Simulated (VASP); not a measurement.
Here is a VASP 6.6.1 calculation.

File INCAR:

```
PREC = Accurate
ENCUT = 600
EDIFF = 1E-8
ISMEAR = -1
SIGMA = 0.1
LREAL = F
LASPH = T
NELM = 120
ALGO = Normal
ISIF = 3
LWAVE = F
LCHARG = F
GGA = CA
NBANDS = 11
IBRION = 6
NFREE = 2
POTIM = 0.015
NSW = 1
GGA_COMPAT = F
```

The input KPOINTS:

```
regular mesh
0
Gamma
  12 12 12
```

The input POSCAR:

```
Mg2Si
1.0
    0.0000000000      3.0972902325      3.0972902325
    3.0972902325      0.0000000000      3.0972902325
    3.0972902325      3.0972902325      0.0000000000
Mg Si
2 1
Direct
    0.2500000000      0.2500000000      0.2500000000
    0.7500000000      0.7500000000      0.7500000000
    0.0000000000      0.0000000000      0.0000000000
```

Potentials or basis: VASP PAW LDA potentials, release 64 (Mg, Si).

Command:

```bash
$ cat potpaw_LDA.64/Mg/POTCAR potpaw_LDA.64/Si/POTCAR > POTCAR
$ mpirun -np 1 vasp_std > vasp.out
```

Task: What does it give for the elastic constants C11, C12, C44?

Result: 133, 34, 50 GPa.

Task: Predict the Voigt bulk modulus.

Result: 67 GPa.

Task: Predict the highest phonon frequency at Γ.

Result: 305 cm⁻¹.

Phonon frequencies in cm⁻¹ (negative: imaginary):
```tsv
q point	frequencies
(0.000, 0.000, 0.000)	0 0 0 273 273 273 305 305 305
```

Note on the elastic constants: the cell is under a pressure of 1.7 GPa, the mean of the first three numbers on the first "in kB" line of OUTCAR. VASP's IBRION = 6 tables leave the pressure out of the nine constants of the upper-left block (C11, C12, …, C33). This is a convention, and it matters only for a stressed cell: the moduli and the test of stability need the slopes of stress against strain, which include it. So 1.7 GPa was added to those nine, and the others, such as C44, are unchanged. That makes C11 133 GPa in place of 131, and the Voigt bulk modulus 67 GPa in place of 65.

Caveat: the cell is under stress, which shifts elastic constants.

Cost: a run of the LDA elastic-constant calculation behind this (3 atoms in its input) needed 20 min of wall time on one MPI rank of Intel Xeon 6975P-C (Granite Rapids). The host was shared, so the time is rough.
